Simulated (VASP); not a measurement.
# NaOs (P3m1) in VASP: single point with PBE

Aim: the single point of NaOs with PBE.

All numbers are computed with VASP 6.6.1; they aren't measurements. Logs are shortened: lines on timing, memory, paths and dates and some standing lists are left out, and cuts for length are marked.

## 1. The cell of the first run

It takes space group P3m1 (No. 156, trigonal). Conventional cell: a = 2.761 Å, b = 2.761 Å, c = 16.044 Å, α = 90.00°, β = 90.00°, γ = 120.00°. Within 3.6 Å of Na (site symmetry 3m) lie 6 Na at 2.76 Å and 6 Os at 3.06 to 3.19 Å. Within 3.7 Å of Na (site symmetry 3m) lie 9 Na at 2.76 to 3.63 Å and 3 Os at 3.17 Å. Within 3.7 Å of Na (site symmetry 3m) lie 9 Na at 2.76 to 3.63 Å and 3 Os at 3.05 Å. Os (site symmetry 3m) has 9 Os at 2.60 to 2.76 Å and 3 Na at 3.19 Å within 3.4 Å. Within 3.4 Å of Os (site symmetry 3m) lie 9 Os at 2.60 to 2.76 Å and 3 Na at 3.17 Å. Within 3.6 Å of Os (site symmetry 3m) lie 6 Os at 2.76 Å and 6 Na at 3.05 to 3.06 Å.

The cell was generated, and may not be a known phase.

## 2. Single point, PBE

Input file INCAR:

```
PREC = Accurate
ENCUT = 600
EDIFF = 1E-6
ISMEAR = 0
SIGMA = 0.1
LREAL = F
LASPH = T
NELM = 120
ALGO = Normal
ISIF = 2
LWAVE = F
LCHARG = T
GGA = PE
LELF = T
LVHAR = T
NBANDS = 32
GGA_COMPAT = F
```

Input file KPOINTS:

```
Automatic mesh
0
Gamma
  6 6 1
```

Input file POSCAR:

```
NaOs
1.0
    2.7613934004      0.0000000000      0.0000000000
   -1.3806967002      2.3914368346      0.0000000000
    0.0000000000      0.0000000000     16.0438748807
Na Os
3 3
Direct
    0.3333333333      0.6666666667      0.9926654551
    0.0000000000      0.0000000000      0.5213339685
    0.3333333333      0.6666666667      0.3177792962
    0.0000000000      0.0000000000      0.8203198871
    0.3333333333      0.6666666667      0.6922387048
    0.0000000000      0.0000000000      0.1556617483
```

Potentials or basis: VASP PAW PBE potentials, release 64 (Na_pv, Os).

Launch:

```sh
$ cat potpaw_PBE.64/Na_pv/POTCAR potpaw_PBE.64/Os/POTCAR > POTCAR
$ mpirun -np 1 vasp_std > vasp.out
```

OUTCAR:

```text
PREC = Accurate
   ENCUT = 600
   EDIFF = 1E-6
   ISMEAR = 0
   LREAL = F
   LASPH = T
   NELM = 120
   ISIF = 2
   GGA = PE

 ion  position               nearest neighbor table
   1  0.333  0.667  0.993-   6 3.06   6 3.06   6 3.06
   2  0.000  0.000  0.521-
   3  0.333  0.667  0.318-   6 3.05   6 3.05   6 3.05
   4  0.000  0.000  0.820-   5 2.60   5 2.60   5 2.60
   5  0.333  0.667  0.692-   4 2.60   4 2.60   4 2.60
   6  0.000  0.000  0.156-   3 3.05   3 3.05   3 3.05   1 3.06   1 3.06   1 3.06

  LATTYP: Found a hexagonal cell.
 ALAT       =     2.7613934004
 C/A-ratio  =     5.8100649036

  Lattice vectors:

 A1 = (   2.7613934004,   0.0000000000,   0.0000000000)
 A2 = (  -1.3806967002,   2.3914368346,   0.0000000000)
 A3 = (   0.0000000000,   0.0000000000,  16.0438748807)

Analysis of symmetry for initial positions (statically):
=====================================================================
 Subroutine PRICEL returns:
 Original cell was already a primitive cell.

 Routine SETGRP: Setting up the symmetry group for a
 hexagonal supercell.

 Subroutine GETGRP returns: Found  6 space group operations
 (whereof  6 operations were pure point group operations)
 out of a pool of 24 trial point group operations.

The static configuration has the point symmetry C_3v.

Analysis of symmetry for dynamics (positions and initial velocities):
=====================================================================
 Subroutine PRICEL returns:
 Original cell was already a primitive cell.

 Routine SETGRP: Setting up the symmetry group for a
 hexagonal supercell.

 Subroutine GETGRP returns: Found  6 space group operations
 (whereof  6 operations were pure point group operations)
 out of a pool of 24 trial point group operations.

The dynamic configuration has the point symmetry C_3v.

 Subroutine INISYM returns: Found  6 space group operations
 (whereof  6 operations are pure point group operations),
 and found     1 'primitive' translations

----------------------------------------------------------------------------------------

                                     Primitive cell

[... 76 lines left out ...]
   LSORBIT =      F    spin-orbit coupling
   LASPH  =      T    aspherical Exc in radial PAW
   ENCUT  =  600.0 eV  44.10 Ry    6.64 a.u.   5.52  5.52 32.04*2*pi/ulx,y,z
   NELM   =    120;   NELMIN=  2; NELMDL= -5     # of ELM steps
   EDIFF  = 0.1E-05   stopping-criterion for ELM
   LREAL  =      F    real-space projection
   EDIFFG = 0.1E-04   stopping-criterion for IOM
   NSW    =      0    number of steps for IOM
   IBRION =     -1    ionic relax: 0-MD 1-quasi-New 2-CG
   NFREE  =      0    steps in history (QN), initial steepest desc. (CG)
   ISIF   =      2    stress and relaxation
   ISYM   =      2    0-nonsym 1-usesym 2-fastsym
   POTIM  = 0.5000    time-step for ionic-motion
   TEBEG  =    0.0;   TEEND  =   0.0 temperature during run
   PSTRESS=    0.0 pullay stress
   NELECT =      45.0000    total number of electrons
   NUPDOWN=      -1.0000    fix difference up-down
   EMIN   =  10.00;   EMAX   =-10.00  energy-range for DOS
   EFERMI =   0.00;   METHOD = LEGACY
   ISMEAR =     0;   SIGMA  =   0.10  broadening in eV -4-tet -1-fermi 0-gaus
   EFERMI_NEDOS =   21; number of points for ismear=-14 and -15
   IALGO  =     38    algorithm
   IMIX   =      4    mixing-type and parameters
     AMIX     =   0.40;   BMIX     =  1.00
     AMIX_MAG =   1.60;   BMIX_MAG =  1.00
  volume/ion in A,a.u.               =      17.66       119.16
  Fermi-wavevector in a.u.,A,eV,Ry     =   1.230590  2.325479 20.604019  1.514353
  Thomas-Fermi vector in A             =   2.365433
   LORBIT       =      0    0 simple, 1 ext, 2 COOP (PROOUT), +10 PAW based schemes
   GGA     = PE    functional components
   LHFCALC =     F    Hartree Fock is set to
   AEXX    =    0.0000 exact exchange contribution
   IVDW    =     0    specifies the selected vdW correction
   LEPSILON=     F    determine dielectric tensor
   LRPA    =     F    only Hartree local field effects (RPA)
 non-spin polarized calculation
 Gauss-broadening in eV      SIGMA  =   0.10
  energy-cutoff  :      600.00
  volume of cell :      105.95
 maximum number of plane-waves:      3629
 NGX is ok and might be reduce to    24

 number of electron      45.0000002 magnetization

 Free energy of the ion-electron system (eV)
  ---------------------------------------------------
  ext. energy  EPLUGINS =         0.00000000
  ---------------------------------------------------
  free energy    TOTEN  =       -33.93200742 eV

  energy without entropy =      -33.90889540  energy(sigma->0) =      -33.92045141

 E-fermi :   4.8177     XC(G=0): -10.6399

 val. band max:        4.8087060599   @ k =   0.3333   0.1667   0.0000
 cond. band min:       4.9313143103   @ k =   0.3333   0.3333   0.0000
 fundamental gap:      0.1226082504
 Fermi energy:         4.8177286522

 k-point     1 :       0.0000    0.0000    0.0000
  band No.  band energies     occupation
      1     -20.0849      2.00000
      2     -20.0131      2.00000
      3     -20.0131      2.00000
      4     -19.9692      2.00000
      5     -19.9114      2.00000
      6     -19.9114      2.00000
[... 234 lines left out ...]
     31      10.6401      0.00000
     32      10.6408      0.00000

------------------------ aborting loop because EDIFF is reached ----------------------------------------

  FORCE on cell =-STRESS in cart. coord.  units (eV):
  Direction    XX          YY          ZZ          XY          YZ          ZX
  --------------------------------------------------------------------------------------
  -------------------------------------------------------------------------------------
  Total        0.0562783      0.0562783     -0.1923868      0.0000000      0.0000000     -0.0000000
  in kB        0.8510503      0.8510503     -2.9093060      0.0000000      0.0000000     -0.0000000
  external PRESSURE =      -0.4024018 kB  Pullay stress =       0.0000000 kB

 VOLUME and BASIS-vectors are now :
 -----------------------------------------------------------------------------
  energy-cutoff  :      600.00
  volume of cell :      105.95
      direct lattice vectors                 reciprocal lattice vectors
     2.761393400  0.000000000  0.000000000     0.362136014  0.209079325  0.000000000
    -1.380696700  2.391436835  0.000000000     0.000000000  0.418158651  0.000000000
     0.000000000  0.000000000 16.043874881     0.000000000  0.000000000  0.062329082

 POSITION                                       TOTAL-FORCE (eV/Angst)
 -----------------------------------------------------------------------------------
     -0.00000      1.59429     15.92620        -0.000000      0.000000      0.007705
      0.00000      0.00000      8.36422        -0.000000     -0.000000     -0.020243
     -0.00000      1.59429      5.09841         0.000000      0.000000      0.017576
      0.00000      0.00000     13.16111         0.000000     -0.000000     -0.019184
     -0.00000      1.59429     11.10619         0.000000     -0.000000      0.020995
      0.00000      0.00000      2.49742         0.000000     -0.000000     -0.006850
 -----------------------------------------------------------------------------------
    total drift:                               -0.000000     -0.000000      0.001662

  FREE ENERGIE OF THE ION-ELECTRON SYSTEM (eV)
  ---------------------------------------------------
  free  energy   TOTEN  =       -33.9320074207 eV

  energy  without entropy=      -33.9088953960  energy(sigma->0) =      -33.92045141
```

OSZICAR:

```text
N       E                     dE             d eps       ncg     rms          rms(c)
DAV:   1     0.491378968578E+03    0.49138E+03   -0.22720E+04   448   0.174E+03
DAV:   2     0.143019078675E+02   -0.47708E+03   -0.45002E+03   472   0.549E+02
DAV:   3    -0.340885900789E+02   -0.48390E+02   -0.45194E+02   536   0.159E+02
DAV:   4    -0.363608885803E+02   -0.22723E+01   -0.21789E+01   576   0.333E+01
DAV:   5    -0.364126951855E+02   -0.51807E-01   -0.51780E-01   512   0.481E+00    0.207E+01
DAV:   6    -0.517985187609E+02   -0.15386E+02   -0.10345E+02   640   0.228E+01    0.349E+01
DAV:   7    -0.343654199771E+02    0.17433E+02   -0.44962E+01   616   0.115E+01    0.770E+00
DAV:   8    -0.340047351551E+02    0.36068E+00   -0.17696E+00   528   0.540E+00    0.207E+00
DAV:   9    -0.339509138266E+02    0.53821E-01   -0.24133E-01   568   0.322E+00    0.107E+00
DAV:  10    -0.339457348313E+02    0.51790E-02   -0.10860E-01   592   0.203E+00    0.633E-01
DAV:  11    -0.339349013443E+02    0.10833E-01   -0.67891E-02   656   0.141E+00    0.389E-01
DAV:  12    -0.339319769981E+02    0.29243E-02   -0.94278E-03   528   0.604E-01    0.725E-02
DAV:  13    -0.339320092955E+02   -0.32297E-04   -0.80659E-04   560   0.153E-01    0.431E-02
DAV:  14    -0.339320073129E+02    0.19827E-05   -0.60456E-05   536   0.533E-02    0.244E-02
DAV:  15    -0.339320077807E+02   -0.46779E-06   -0.11603E-05   528   0.215E-02    0.897E-03
DAV:  16    -0.339320074207E+02    0.36000E-06   -0.13589E-06   376   0.103E-02
   1 F= -.33932007E+02 E0= -.33920451E+02  d E =-.231120E-01
```

It took 37 s on 1 thread of Intel Xeon (Emerald Rapids), shared host; peak memory 0.25 GiB.

Results:

| Item | Value |
| --- | --- |
| Free energy | -33.9320 eV |
| Pressure | 0.0 GPa |
| Largest force | 0.021 eV/Å |
| Band gap on the k mesh | zero (an odd number of electrons rules out a gap without spin polarisation) |

Forces in eV/Å, atoms in the order of the input:
```
Na   0.000  0.000  0.008
Na   0.000  0.000 -0.020
Na   0.000  0.000  0.018
Os   0.000  0.000 -0.019
Os   0.000  0.000  0.021
Os   0.000  0.000 -0.007
```

Stress tensor (GPa, compression positive):
```
 0.09  0.00  0.00
 0.00  0.09  0.00
 0.00  0.00 -0.29
```

Caveat: the k points lie up to 0.44 Å⁻¹ apart, too coarse for converged energies and pressures of a metal; spin-orbit coupling is left out, which moves the levels of the heavy elements.

The gap in the log of VASP goes by the Fermi energy; the results here count the filled bands.